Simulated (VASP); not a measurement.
A run of VASP 6.6.1 is set up as follows.

The input INCAR:

```
SYSTEM = Ge
PREC = Accurate
ENCUT = 500
EDIFF = 1E-6
ISMEAR = 0
SIGMA = 0.1
LREAL = .False.
LASPH = .True.
NELM = 120
ALGO = Normal
ISIF = 2
LWAVE = .False.
LCHARG = .False.
GGA = PS
NBANDS = 21
GGA_COMPAT = .False.
```

KPOINTS

```
regular mesh
0
Gamma
  12 12 12
  0 0 0
```

File POSCAR:

```
Ge
1.0
    0.0000000000      2.8378824551      2.8378824551
    2.8378824551      0.0000000000      2.8378824551
    2.8378824551      2.8378824551      0.0000000000
Ge
2
Direct
    0.0000000000      0.0000000000      0.0000000000
    0.2500000000      0.2500000000      0.2500000000
```

Potentials or basis: VASP PAW PBE potentials, release 64 (Ge_d).

Command:

```sh
$ cat potpaw_PBE.64/Ge_d/POTCAR > POTCAR
$ mpirun -np 1 vasp_std > vasp.out
```

Task: Estimate the pressure.

Result: -0.5 GPa.

Task: What does it give for the band gap on the k mesh?

Result: Zero (filled and empty bands touch).

Caveat: semilocal functionals underestimate gaps, and a narrow one can read as zero; the PAW data sets were made with another functional, which shifts forces and pressure a little.

Timing: the PBEsol single point behind this (2 atoms in its input) needed 52 s (wall time) on one MPI rank of Intel Xeon 8481C. The host was shared with other jobs, which can slow a run.
